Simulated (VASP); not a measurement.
Input of a VASP 6.6.1 run:

INCAR

```
SYSTEM = KTaO3
  PREC = Accurate
  ENCUT = 520
  EDIFF = 1E-8
  ISMEAR = -1
  SIGMA = 0.02
  LREAL = .FALSE.
  LASPH = .TRUE.
  NELM = 120
  ALGO = Normal
  ISIF = 2
  LWAVE = .FALSE.
  LCHARG = .FALSE.
  GGA = PS
  LEFG = .TRUE.
  NBANDS = 27
  GGA_COMPAT = .FALSE.
```

File KPOINTS:

```
regular mesh
0
G
  4 4 4
  0 0 0
```

The input POSCAR:

```
KTaO3
1.0
    3.9883000000      0.0000000000      0.0000000000
    0.0000000000      3.9883000000      0.0000000000
    0.0000000000      0.0000000000      3.9883000000
K Ta O
1 1 3
Direct
    0.5000000000      0.5000000000      0.5000000000
    0.0000000000      0.0000000000      0.0000000000
    0.5000000000      0.0000000000      0.0000000000
    0.0000000000      0.5000000000      0.0000000000
    0.0000000000      0.0000000000      0.5000000000
```

Potentials or basis: VASP PAW PBE potentials, release 64 (K_sv, Ta_pv, O).

Run with:

```bash
$ cat potpaw_PBE.64/K_sv/POTCAR potpaw_PBE.64/Ta_pv/POTCAR potpaw_PBE.64/O/POTCAR > POTCAR
$ mpirun -np 1 vasp_std > vasp.out
```

Question: What does it give for the band gap on the k mesh?

Answer: 2.07 eV (least direct gap 2.69 eV).

Question: Predict the pressure.

Answer: 0.3 GPa.

Electric field gradients, principal values (V/Å²):
| atom | least | middle | greatest (by size) |
| --- | --- | --- | --- |
| 1 K | 0.000 | 0.000 | 0.000 |
| 2 Ta | 0.000 | 0.000 | 0.000 |
| 3 O | -8.528 | -8.528 | 17.056 |
| 4 O | -8.528 | -8.528 | 17.056 |
| 5 O | -8.528 | -8.528 | 17.056 |

Caveat: without QUAD_EFG the Cq values of the log hold for a quadrupole moment of 1 mb, not for the nuclei; the PAW data sets were made with another functional, which shifts forces and pressure a little; spin-orbit coupling is left out, which moves the levels of the heavy elements. A k mesh can miss the band edges.

Run time: the VASP run behind this (5 atoms in its input) took 46 s on one MPI rank of Intel Xeon 8259CL. The host was shared with other jobs, which can slow a run.
